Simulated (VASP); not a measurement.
# Hf (Fm-3m) in VASP: a series of runs

Hf is run at these levels: LDA; tasks: relaxation of cell and atoms, single point.

Everything below comes from runs of VASP 6.6.1. Logs are shortened: lines on timing, memory, paths and dates and some standing lists are left out, and cuts for length are marked.

### 1 The cell of the first run

It takes space group Fm-3m (No. 225, cubic). Conventional cell: a = 4.470 Å, b = 4.470 Å, c = 4.470 Å, α = 90.00°, β = 90.00°, γ = 90.00°. Hf (site symmetry m-3m) has 12 Hf at 3.16 Å within 4.2 Å.

This isn't the form of Hf at room conditions, which is hcp.

### 2 Relaxation of cell and atoms, LDA

INCAR reads:

```
SYSTEM = Hf
ALGO = Normal
EDIFF = 1E-7
EDIFFG = -0.02
ENCUT = 500
GGA_COMPAT = .False.
IBRION = 2
ISIF = 3
ISMEAR = -1
LASPH = .True.
LCHARG = .False.
LREAL = .False.
LWAVE = .False.
NELM = 120
NELMIN = 4
NSW = 80
PREC = Accurate
SIGMA = 0.05
```

KPOINTS reads:

```
k-points
0
Gamma
  5 5 5
  0 0 0
```

POSCAR reads:

```
Hf
1.0
    4.4700000000      0.0000000000      0.0000000000
    0.0000000000      4.4700000000      0.0000000000
    0.0000000000      0.0000000000      4.4700000000
Hf
4
Direct
    0.0000000000      0.0000000000      0.0000000000
    0.0000000000      0.5000000000      0.5000000000
    0.5000000000      0.0000000000      0.5000000000
    0.5000000000      0.5000000000      0.0000000000
```

Potentials or basis: VASP PAW LDA potentials, release 64 (Hf_pv).

Launch:

```console
$ cat potpaw_LDA.64/Hf_pv/POTCAR > POTCAR
$ mpirun -np 1 vasp_std > vasp.out
```

OUTCAR:

```text
SYSTEM = Hf
   EDIFF = 1E-7
   EDIFFG = -0.02
   ENCUT = 500
   IBRION = 2
   ISIF = 3
   ISMEAR = -1
   LASPH = .True.
   LREAL = .False.
   NELM = 120
   NELMIN = 4
   NSW = 80
   PREC = Accurate

 ion  position               nearest neighbor table
   1  0.000  0.000  0.000-   2 3.16   3 3.16   4 3.16   2 3.16   3 3.16   2 3.16   4 3.16   2 3.16
                             3 3.16   4 3.16   3 3.16   4 3.16
   2  0.000  0.500  0.500-   1 3.16   3 3.16   4 3.16   1 3.16   4 3.16   1 3.16   3 3.16   1 3.16
                             3 3.16   4 3.16   4 3.16   3 3.16
   3  0.500  0.000  0.500-   1 3.16   2 3.16   4 3.16   1 3.16   4 3.16   2 3.16   4 3.16   4 3.16
                             1 3.16   2 3.16   1 3.16   2 3.16
   4  0.500  0.500  0.000-   1 3.16   2 3.16   3 3.16   2 3.16   3 3.16   1 3.16   3 3.16   3 3.16
                             1 3.16   2 3.16   2 3.16   1 3.16

  LATTYP: Found a simple cubic cell.
 ALAT       =     4.4700000000

  Lattice vectors:

 A1 = (   4.4700000000,   0.0000000000,   0.0000000000)
 A2 = (   0.0000000000,   4.4700000000,   0.0000000000)
 A3 = (   0.0000000000,   0.0000000000,   4.4700000000)

Analysis of symmetry for initial positions (statically):
=====================================================================
 Subroutine PRICEL returns following result:

  LATTYP: Found a face centered cubic cell.
 ALAT       =     4.4700000000

  Lattice vectors:

 A1 = (   2.2350000000,  -2.2350000000,   0.0000000000)
 A2 = (   2.2350000000,   0.0000000000,   2.2350000000)
 A3 = (   0.0000000000,  -2.2350000000,   2.2350000000)

   4 primitive cells build up your supercell.

 Routine SETGRP: Setting up the symmetry group for a
 simple cubic supercell.

 Subroutine GETGRP returns: Found 48 space group operations
 (whereof 48 operations were pure point group operations)
 out of a pool of 48 trial point group operations.

The static configuration has the point symmetry O_h .

Analysis of symmetry for dynamics (positions and initial velocities):
=====================================================================
 Subroutine PRICEL returns following result:

  LATTYP: Found a face centered cubic cell.
 ALAT       =     4.4700000000

  Lattice vectors:

 A1 = (   2.2350000000,  -2.2350000000,   0.0000000000)
 A2 = (   2.2350000000,   0.0000000000,   2.2350000000)
 A3 = (   0.0000000000,  -2.2350000000,   2.2350000000)

   4 primitive cells build up your supercell.

 Routine SETGRP: Setting up the symmetry group for a
 simple cubic supercell.

 Subroutine GETGRP returns: Found 48 space group operations
 (whereof 48 operations were pure point group operations)
 out of a pool of 48 trial point group operations.

The dynamic configuration has the point symmetry O_h .

 Subroutine INISYM returns: Found 48 space group operations
 (whereof 48 operations are pure point group operations),
 and found     4 'primitive' translations

----------------------------------------------------------------------------------------

                                     Primitive cell

  volume of cell :      22.3287

  direct lattice vectors                    reciprocal lattice vectors
     2.235000000 -2.235000000  0.000000000     0.223713647 -0.223713647 -0.223713647
     2.235000000  0.000000000  2.235000000     0.223713647  0.223713647  0.223713647
     0.000000000 -2.235000000  2.235000000    -0.223713647 -0.223713647  0.223713647

  length of vectors
     3.160767312  3.160767312  3.160767312     0.387483402  0.387483402  0.387483402

  position of ions in fractional coordinates (direct lattice)
     0.000000000  0.000000000  0.000000000

  ion indices of the primitive-cell ions
   primitive index   ion index
                 1           1

----------------------------------------------------------------------------------------

 KPOINTS: k-points

Automatic generation of k-mesh.
 Grid dimensions read from file:
 generate k-points for:    5    5    5

 Generating k-lattice:

  Cartesian coordinates                     Fractional coordinates (reciprocal lattice)
     0.044742729  0.000000000  0.000000000     0.200000000  0.000000000  0.000000000
     0.000000000  0.044742729  0.000000000     0.000000000  0.200000000  0.000000000
     0.000000000  0.000000000  0.044742729     0.000000000  0.000000000  0.200000000

  Length of vectors
     0.044742729  0.044742729  0.044742729

  Shift w.r.t. Gamma in fractional coordinates (k-lattice)
     0.000000000  0.000000000  0.000000000

 Subroutine IBZKPT returns following result:
 ===========================================

 Found     10 irreducible k-points:

 Following reciprocal coordinates:
            Coordinates               Weight
  0.000000  0.000000  0.000000      1.000000
  0.200000  0.000000  0.000000      6.000000
  0.400000  0.000000  0.000000      6.000000
  0.200000  0.200000  0.000000     12.000000
  0.400000  0.200000  0.000000     24.000000
  0.400000  0.400000  0.000000     12.000000
  0.200000  0.200000  0.200000      8.000000
  0.400000  0.200000  0.200000     24.000000
  0.400000  0.400000  0.200000     24.000000
  0.400000  0.400000  0.400000      8.000000
   k-points           NKPTS =     10   k-points in BZ     NKDIM =     10   number of bands    NBANDS=     24
   number of dos      NEDOS =    301   number of ions     NIONS =      4
   total plane-waves  NPLWV =  46656
   dimension x,y,z NGX =    36 NGY =   36 NGZ =   36
   dimension x,y,z NGXF=    72 NGYF=   72 NGZF=   72
   ions per type =               4
   NGX,Y,Z   is equivalent  to a cutoff of  13.39, 13.39, 13.39 a.u.
   NGXF,Y,Z  is equivalent  to a cutoff of  26.78, 26.78, 26.78 a.u.
 SYSTEM =  Hf
   PREC   = accura    normal or accurate (medium, high low for compatibility)
   ISTART =      0    job   : 0-new  1-cont  2-samecut
   ICHARG =      2    charge: 1-file 2-atom 10-const
   ISPIN  =      1    spin polarized calculation?
   LNONCOLLINEAR =      F non collinear calculations
   LSORBIT =      F    spin-orbit coupling
   LASPH  =      T    aspherical Exc in radial PAW
   ENCUT  =  500.0 eV  36.75 Ry    6.06 a.u.   8.15  8.15  8.15*2*pi/ulx,y,z
   NELM   =    120;   NELMIN=  4; NELMDL= -5     # of ELM steps
   EDIFF  = 0.1E-06   stopping-criterion for ELM
   LREAL  =      F    real-space projection
   EDIFFG = -.2E-01   stopping-criterion for IOM
   NSW    =     80    number of steps for IOM
   IBRION =      2    ionic relax: 0-MD 1-quasi-New 2-CG
   NFREE  =      1    steps in history (QN), initial steepest desc. (CG)
   ISIF   =      3    stress and relaxation
   ISYM   =      2    0-nonsym 1-usesym 2-fastsym
   POTIM  = 0.5000    time-step for ionic-motion
   TEBEG  =    0.0;   TEEND  =   0.0 temperature during run
   PSTRESS=    0.0 pullay stress
   NELECT =      40.0000    total number of electrons
   NUPDOWN=      -1.0000    fix difference up-down
   EMIN   =  10.00;   EMAX   =-10.00  energy-range for DOS
   EFERMI =   0.00;   METHOD = LEGACY
   ISMEAR =    -1;   SIGMA  =   0.05  broadening in eV -4-tet -1-fermi 0-gaus
   EFERMI_NEDOS =   21; number of points for ismear=-14 and -15
   IALGO  =     38    algorithm
   IMIX   =      4    mixing-type and parameters
     AMIX     =   0.40;   BMIX     =  1.00
     AMIX_MAG =   1.60;   BMIX_MAG =  1.00
  volume/ion in A,a.u.               =      22.33       150.68
  Fermi-wavevector in a.u.,A,eV,Ry     =   1.252528  2.366934 21.345165  1.568825
  Thomas-Fermi vector in A             =   2.386424
   LORBIT       =      0    0 simple, 1 ext, 2 COOP (PROOUT), +10 PAW based schemes
   GGA     = CA    functional components
   LHFCALC =     F    Hartree Fock is set to
   AEXX    =    0.0000 exact exchange contribution
   IVDW    =     0    specifies the selected vdW correction
   LEPSILON=     F    determine dielectric tensor
   LRPA    =     F    only Hartree local field effects (RPA)
 conjugate gradient relaxation of ions
 non-spin polarized calculation
  energy-cutoff  :      500.00
  volume of cell :       89.31
 maximum number of plane-waves:      2301
 NGX is ok and might be reduce to    36

--------------------------------------- Ionic step        1  -------------------------------------------

 number of electron      39.9999989 magnetization

 Free energy of the ion-electron system (eV)
  ---------------------------------------------------
  ext. energy  EPLUGINS =         0.00000000
  ---------------------------------------------------
  free energy    TOTEN  =       -42.42804046 eV

  energy without entropy =      -42.40383439  energy(sigma->0) =      -42.41593742

------------------------ aborting loop because EDIFF is reached ----------------------------------------

  FORCE on cell =-STRESS in cart. coord.  units (eV):
  Direction    XX          YY          ZZ          XY          YZ          ZX
  --------------------------------------------------------------------------------------
  -------------------------------------------------------------------------------------
  Total       -4.6761603     -4.6761603     -4.6761603      0.0000000      0.0000000     -0.0000000
  in kB      -83.8836656    -83.8836656    -83.8836656      0.0000000      0.0000000     -0.0000000
  external PRESSURE =     -83.8836656 kB  Pullay stress =       0.0000000 kB
[... 99 lines left out ...]
  energy  without entropy=      -42.6009700919  energy(sigma->0) =      -42.60867004

--------------------------------------- Ionic step        4  -------------------------------------------

 number of electron      40.0000011 magnetization

 Free energy of the ion-electron system (eV)
  ---------------------------------------------------
  ext. energy  EPLUGINS =         0.00000000
  ---------------------------------------------------
  free energy    TOTEN  =       -42.61645893 eV

  energy without entropy =      -42.60113475  energy(sigma->0) =      -42.60879684

 E-fermi :   5.2363     XC(G=0): -11.8428

 val. band max:        5.1410547094   @ k =   0.4000   0.4000   0.0000
 cond. band min:       5.4101167204   @ k =   0.4000   0.4000   0.4000
 fundamental gap:      0.2690620111
 Fermi energy:         5.2363003146

 k-point     1 :       0.0000    0.0000    0.0000
  band No.  band energies     occupation
      1     -25.3831      2.00000
      2     -25.3831      2.00000
      3     -25.3831      2.00000
      4     -24.7573      2.00000
      5     -24.7573      2.00000
      6     -24.7573      2.00000
[... 290 lines left out ...]
  FREE ENERGIE OF THE ION-ELECTRON SYSTEM (eV)
  ---------------------------------------------------
  free  energy   TOTEN  =       -42.6164589292 eV

  energy  without entropy=      -42.6011347473  energy(sigma->0) =      -42.60879684

 reached required accuracy - stopping structural energy minimisation
```

Run time: 56 s. Hardware: 1 thread of Intel Xeon 8481C, shared host; peak memory 0.18 GiB.

Results:

```yaml
Free_energy: -42.6165 eV
Relaxed_volume: 20.64 Å³/atom
Relaxed_cell: a = 4.354 Å, b = 4.354 Å, c = 4.354 Å, α = 90.00°, β = 90.00°, γ = 90.00°
Space_group_after_relaxing_to_0.1_Å: Fm-3m (No. 225)
Energy_gained_by_relaxing: 47.1 meV/atom
Ionic_steps: 4
Pressure_after_relaxing: 0.0 GPa
Band_gap_on_the_k_mesh: zero (bands 20 and 21 overlap by 1.70 eV)
```

Step by step:
| step | energy change (eV) | largest force (eV/Å) | pressure (GPa) | volume (Å³) |
| --- | --- | --- | --- | --- |
| 1 | 0.0000 | 0.0000 | -8.39 | 89.31 |
| 2 | 0.1128 | 0.0000 | 13.78 | 75.04 |
| 3 | -0.1883 | 0.0000 | -0.21 | 82.69 |
| 4 | -0.1884 | 0.0000 | -0.02 | 82.56 |

Final structure:
```cif
data_structure
_symmetry_space_group_name_H-M 'P 1'
_symmetry_Int_Tables_number 1
_cell_length_a 4.3543
_cell_length_b 4.3543
_cell_length_c 4.3543
_cell_angle_alpha 90.000
_cell_angle_beta 90.000
_cell_angle_gamma 90.000
_cell_volume 82.56
loop_
_atom_site_label
_atom_site_type_symbol
_atom_site_fract_x
_atom_site_fract_y
_atom_site_fract_z
_atom_site_occupancy
Hf1 Hf 0.00000 0.00000 0.00000 1
Hf2 Hf 0.00000 0.50000 0.50000 1
Hf3 Hf 0.50000 0.00000 0.50000 1
Hf4 Hf 0.50000 0.50000 0.00000 1
```

Levels at points of the mesh, in eV from the Fermi level:
| k point | band 15 | band 16 | band 17 | band 18 | band 19 | band 20 | band 21 | band 22 | band 23 | band 24 |
| --- | --- | --- | --- | --- | --- | --- | --- | --- | --- | --- |
| (0.00, 0.00, 0.00) | -3.65 | -3.65 | -2.50 | -2.50 | -2.50 | 1.32 | 1.32 | 1.32 | 3.09 | 3.09 |

Caveat: spin-orbit coupling is left out, which moves the levels of the heavy elements.

### 3 Single point, LDA

This run uses another cell than the first one, of 20.63 Å³/atom.

INCAR reads:

```
PREC = Accurate
ENCUT = 500
EDIFF = 1E-6
ISMEAR = -1
SIGMA = 0.05
LREAL = F
LASPH = T
NELM = 120
ALGO = Normal
ISIF = 2
LWAVE = F
LCHARG = F
GGA = CA
NBANDS = 28
GGA_COMPAT = F
```

KPOINTS reads:

```
regular mesh
0
Gamma
  5 5 5
```

POSCAR reads:

```
Hf
1.0
    4.3533028351      0.0000000000      0.0000000000
    0.0000000000      4.3533028351      0.0000000000
    0.0000000000      0.0000000000      4.3533028351
Hf
4
Direct
    0.0000000000      0.0000000000      0.0000000000
    0.0000000000      0.5000000000      0.5000000000
    0.5000000000      0.0000000000      0.5000000000
    0.5000000000      0.5000000000      0.0000000000
```

Potentials or basis: VASP PAW LDA potentials, release 64 (Hf_pv).

Launch:

```console
$ cat potpaw_LDA.64/Hf_pv/POTCAR > POTCAR
$ mpirun -np 1 vasp_std > vasp.out
```

Wall time 12 s (1 thread of Intel Xeon 8481C, shared host); peak memory 0.15 GiB.

The run converged. Its results:

```yaml
Free_energy: -42.6154 eV
Pressure: 0.1 GPa
Band_gap_on_the_k_mesh: zero (bands 20 and 21 overlap by 1.70 eV)
```

Levels at points of the mesh, in eV from the Fermi level:
| k point | band 17 | band 18 | band 19 | band 20 | band 21 | band 22 |
| --- | --- | --- | --- | --- | --- | --- |
| (0.00, 0.00, 0.00) | -2.50 | -2.50 | -2.50 | 1.32 | 1.32 | 1.32 |

Caveat: spin-orbit coupling is left out, which moves the levels of the heavy elements.

### 4 Relaxation of cell and atoms, LDA

This run uses another cell than the first one, of 20.63 Å³/atom.

INCAR reads:

```
SYSTEM = Hf
ALGO     = Normal         ! electronic algorithm
EDIFF    = 1E-7           ! SCF threshold, eV
EDIFFG   = -0.02          ! ionic threshold
ENCUT    = 500            ! plane-wave cutoff, eV
GGA_COMPAT= .FALSE.      
IBRION   = 2              ! ionic algorithm
ISIF     = 3              ! what is computed and relaxed
ISMEAR   = -1             ! smearing method
LASPH    = .TRUE.         ! aspherical terms in the spheres
LCHARG   = .FALSE.        ! write CHGCAR
LREAL    = .FALSE.        ! projectors in reciprocal space
LWAVE    = .FALSE.        ! write WAVECAR
NELM     = 120            ! most SCF steps
NELMIN   = 4            
NSW      = 80             ! ionic steps
PREC     = Accurate       ! precision mode
SIGMA    = 0.05           ! smearing width, eV
```

KPOINTS reads:

```
k-points
0
G
  5 5 5
  0 0 0
```

POSCAR is that of step 3.

Launch:

```console
$ cat potpaw_LDA.64/Hf_pv/POTCAR > POTCAR
$ mpirun -np 1 vasp_std > vasp.out
```

It took 11 s on 1 thread of Intel Xeon 8481C, shared host; peak memory 0.16 GiB.

Results (log left out):

```
Free energy             : -42.6154 eV
Pressure after relaxing : 0.1 GPa
Band gap on the k mesh  : zero (bands 20 and 21 overlap by 1.70 eV)
```

Final structure:
```yaml
crystal:
  lattice:
    - [4.35330, 0.00000, 0.00000]
    - [0.00000, 4.35330, 0.00000]
    - [0.00000, 0.00000, 4.35330]
  atoms:
    - { symbol: Hf, position: [0.00000, 0.00000, 0.00000] }
    - { symbol: Hf, position: [0.00000, 0.50000, 0.50000] }
    - { symbol: Hf, position: [0.50000, 0.00000, 0.50000] }
    - { symbol: Hf, position: [0.50000, 0.50000, 0.00000] }
```

Levels at points of the mesh, in eV from the Fermi level:
| k point | band 15 | band 16 | band 17 | band 18 | band 19 | band 20 | band 21 | band 22 | band 23 | band 24 |
| --- | --- | --- | --- | --- | --- | --- | --- | --- | --- | --- |
| (0.00, 0.00, 0.00) | -3.65 | -3.65 | -2.50 | -2.50 | -2.50 | 1.32 | 1.32 | 1.32 | 3.09 | 3.09 |

Caveat: the relaxation stopped at its first step, so nothing moved; spin-orbit coupling is left out, which moves the levels of the heavy elements.

### 5 The runs side by side

| task | cell | gap on the mesh (eV) | pressure (GPa) |
| --- | --- | --- | --- |
| relaxation of cell and atoms | relaxed from a = 4.470 Å, 4 atoms | none | 0.0 |
| single point | a = 4.353 Å, 4 atoms | none | 0.1 |
| relaxation of cell and atoms | relaxed from a = 4.353 Å, 4 atoms | none | 0.1 |

Alike in all rows: level LDA; potentials or basis VASP PAW LDA potentials, release 64 (Hf_pv); no spin polarisation; k mesh 5 × 5 × 5; cutoff (eV) 500; smearing fermi-dirac 0.05 eV.

Caveats: spin-orbit coupling is left out, which moves the levels of the heavy elements; the relaxation stopped at its first step, so nothing moved (at least some runs).

Total energies depend on the potentials used, so only differences within one code and one set of settings carry meaning.

The gap in the log of VASP goes by the Fermi energy; the results here count the filled bands.